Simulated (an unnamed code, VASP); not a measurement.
**Al15Co in VASP and in the unnamed code**

Contents of INCAR:

```
SYSTEM = Al15Co
PREC     = Accurate       ! precision mode
ENCUT    = 510            ! plane-wave cutoff, eV
EDIFF    = 1E-7           ! SCF threshold, eV
ISMEAR   = 0              ! smearing method
SIGMA    = 0.1            ! smearing width, eV
LREAL    = Auto         
LASPH    = .True.         ! aspherical terms in the spheres
NELM     = 200            ! most SCF steps
ALGO     = Normal         ! electronic algorithm
ISIF     = 2              ! what is computed and relaxed
LWAVE    = .False.        ! write WAVECAR
LCHARG   = .False.        ! write CHGCAR
ISPIN    = 2              ! spin polarisation
MAGMOM   = 3 0 0 0 0 0 0 0 0 0 0 0 0 0 0 0 ! initial moments
LORBIT   = 11             ! projections on sites
LMAXMIX  = 4              ! l up to which the mixer works
GGA      = PE             ! functional
IBRION   = 2              ! ionic algorithm
NSW      = 65             ! ionic steps
EDIFFG   = -0.025         ! ionic threshold
GGA_COMPAT= .False.      
NELMIN   = 4
```

Contents of KPOINTS:

```
regular mesh
0
Gamma
  1 1 1
  0 0 0
```

Contents of POSCAR:

```
Al15Co
1.0
   -4.0416209214     -4.0416209214      4.0416209214
    4.0416209214      4.0416209214      4.0416209214
   -4.0416209214      4.0416209214     -4.0416209214
Co Al
1 15
Direct
    0.0000000000      0.0000000000      0.0000000000
    0.2500000000      0.0000000000      0.7500000000
    0.0000000000      0.2500000000      0.7500000000
    0.5000000000      0.0000000000      0.5000000000
    0.2500000000      0.2500000000      0.5000000000
    0.0000000000      0.5000000000      0.5000000000
    0.7500000000      0.0000000000      0.2500000000
    0.5000000000      0.2500000000      0.2500000000
    0.2500000000      0.5000000000      0.2500000000
    0.0000000000      0.7500000000      0.2500000000
    0.7500000000      0.2500000000      0.0000000000
    0.5000000000      0.5000000000      0.0000000000
    0.2500000000      0.7500000000      0.0000000000
    0.7500000000      0.5000000000      0.7500000000
    0.5000000000      0.7500000000      0.7500000000
    0.7500000000      0.7500000000      0.5000000000
```

Input for the unnamed code:

```yaml
crystal:
  lattice:
    - [-4.0416209214, -4.0416209214, 4.0416209214]
    - [4.0416209214, 4.0416209214, 4.0416209214]
    - [-4.0416209214, 4.0416209214, -4.0416209214]
  atoms:
    - { symbol: Co, position: [0.0, 0.0, 0.0], spin: 3.0 }
    - { symbol: Al, position: [0.25, 0.0, 0.75] }
    - { symbol: Al, position: [0.0, 0.25, 0.75] }
    - { symbol: Al, position: [0.5, 0.0, 0.5] }
    - { symbol: Al, position: [0.25, 0.25, 0.5] }
    - { symbol: Al, position: [0.0, 0.5, 0.5] }
    - { symbol: Al, position: [0.75, 0.0, 0.25] }
    - { symbol: Al, position: [0.5, 0.25, 0.25] }
    - { symbol: Al, position: [0.25, 0.5, 0.25] }
    - { symbol: Al, position: [0.0, 0.75, 0.25] }
    - { symbol: Al, position: [0.75, 0.25, 0.0] }
    - { symbol: Al, position: [0.5, 0.5, 0.0] }
    - { symbol: Al, position: [0.25, 0.75, 0.0] }
    - { symbol: Al, position: [0.75, 0.5, 0.75] }
    - { symbol: Al, position: [0.5, 0.75, 0.75] }
    - { symbol: Al, position: [0.75, 0.75, 0.5] }
basis:
  ecutwfc: 420
  xc_grid: 2
kpoints:
  mp_grid: { grid: [1, 1, 1], shift: [0.0, 0.0, 0.0] }
hamiltonian:
  xc: pbe
scf:
  occupations: { method: gaussian, width: 0.1 }
output:
  forces: true
  stress: false
  eigenvalues: true
  populations: true
magnetization:
  spin_polarized: true
relax:
  adjacent_minimum: "off"
  f_tol: 0.025
  max_steps: 45
```

Alike in both runs: task relaxation of the atoms; functional PBE; k mesh 1 × 1 × 1; occupations gaussian, width 0.1 eV; collinear spin.

|  | VASP | unnamed code |
| --- | --- | --- |
| version | VASP 6.6.1 | unnamed code |
| potentials or method | VASP PAW PBE potentials, release 64 (Co_sv, Al) | scalar-relativistic, plane waves, PAW |
| plane-wave cutoff (eV) | 510 | 420 |
| valence electrons in the cell | 62 | 62 |

```tsv
	VASP	unnamed code	unnamed code less VASP
net moment per atom (μB)	0.25	0.25	0.000
size of the moment on the site where the two differ most (μB)	0.06	0.21	+0.151
```

Site moments also hang on the region over which each program counts them.

Time and hardware:

|  | VASP | unnamed code |
| --- | --- | --- |
| wall time | not given | 10 s |
| run on | 1 core | 4 threads |
| processor | AMD EPYC 7R43 (Zen 3) | Arm Neoverse N1 |
| launch command | `mpirun -np 1 vasp_gam > vasp.out` | `dft run input.yaml --threads 4 --pin off --max-ram 8192MiB --backend cpu --events-out ev --progress --plain --runs-dir out` |

Each run was timed once on a shared host, so it is rough. The unnamed code's time covers its whole relaxation, of 6 steps. The unnamed code was a development build.
